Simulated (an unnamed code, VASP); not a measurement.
**SrNbO3 in VASP and in the unnamed code**

The input INCAR:

```
SYSTEM = SrNbO3
PREC     = Accurate       ! precision mode
ENCUT    = 600            ! plane-wave cutoff, eV
EDIFF    = 1E-7           ! SCF threshold, eV
ISMEAR   = 0              ! smearing method
SIGMA    = 0.1            ! smearing width, eV
LREAL    = .False.        ! projectors in reciprocal space
LASPH    = .True.         ! aspherical terms in the spheres
NELM     = 120            ! most SCF steps
ALGO     = Normal         ! electronic algorithm
ISIF     = 3              ! what is computed and relaxed
LWAVE    = .False.        ! write WAVECAR
LCHARG   = .False.        ! write CHGCAR
GGA      = PS             ! functional
IBRION   = 2              ! ionic algorithm
NSW      = 100            ! ionic steps
EDIFFG   = -0.005         ! ionic threshold
GGA_COMPAT= .False.      
NELMIN   = 4
```

File KPOINTS:

```
regular mesh
0
Gamma
  10 10 10
  0 0 0
```

POSCAR

```
SrNbO3
1.0
    4.0696897600      0.0000000000      0.0000000000
    0.0000000000      4.0696897600      0.0000000000
    0.0000000000      0.0000000000      4.0696897600
Sr Nb O
1 1 3
Direct
    0.5000000000      0.5000000000      0.5000000000
    0.0000000000      0.0000000000      0.0000000000
    0.5000000000      0.0000000000      0.0000000000
    0.0000000000      0.5000000000      0.0000000000
    0.0000000000      0.0000000000      0.5000000000
```

Input for the unnamed code:

```yaml
crystal:
  lattice:
    - [4.06968976, 0.0, 0.0]
    - [0.0, 4.06968976, 0.0]
    - [0.0, 0.0, 4.06968976]
  atoms:
    - { symbol: Sr, position: [0.5, 0.5, 0.5] }
    - { symbol: Nb, position: [0.0, 0.0, 0.0] }
    - { symbol: O, position: [0.5, 0.0, 0.0] }
    - { symbol: O, position: [0.0, 0.5, 0.0] }
    - { symbol: O, position: [0.0, 0.0, 0.5] }
basis:
  ecutwfc: 420
kpoints:
  mp_grid: { grid: [10, 10, 10] }
hamiltonian:
  xc: pbesol
scf:
  occupations: { method: gaussian, width: 0.1 }
output:
  forces: true
  stress: true
  eigenvalues: true
relax:
  adjacent_minimum: "off"
  f_tol: 0.005
  max_steps: 80
  cell: { stress_tol: 0.05 }
```

Alike in both runs: task relaxation of cell and atoms; functional PBEsol; k mesh 10 × 10 × 10; occupations gaussian, width 0.1 eV; no spin polarisation.

```csv
,VASP,unnamed code
version,VASP 6.6.1,unnamed code
potentials or method,"VASP PAW PBE potentials, release 64 (Sr_sv, Nb_sv, O)","scalar-relativistic, plane waves, PAW"
plane-wave cutoff (eV),600,420
valence electrons in the cell,41,41
```

```tsv
	VASP	unnamed code	unnamed code less VASP
gap on the k mesh at the Fermi level, each at its own relaxed structure (eV)	none	none	-
relaxed volume (Å³/atom)	12.96	12.97	+0.012
relaxed length of the cell vector where the two differ most in proportion (Å)	4.017	4.018	+0.0013
```

VASP's potentials were made for PBE, not for PBEsol. A gap of «none» marks a metal or a gap that the smearing closes.

Run times:

|  | VASP | unnamed code |
| --- | --- | --- |
| wall time | not given | 41 s |
| run on | 1 core | 2 threads |
| processor | Intel Xeon 6975P-C (Granite Rapids) | Intel Xeon at 2.1 GHz (Emerald Rapids) |
| launch command | `mpirun -np 1 vasp_std > vasp.out` | `dft run input.yaml --threads 2 --pin off --max-ram 5120MiB --backend cpu --events-out ev --progress --plain --runs-dir out` |

Each time is that of a single run on a shared host, so it is rough. The unnamed code's time covers its whole relaxation, of 7 steps. The unnamed code was a development build.
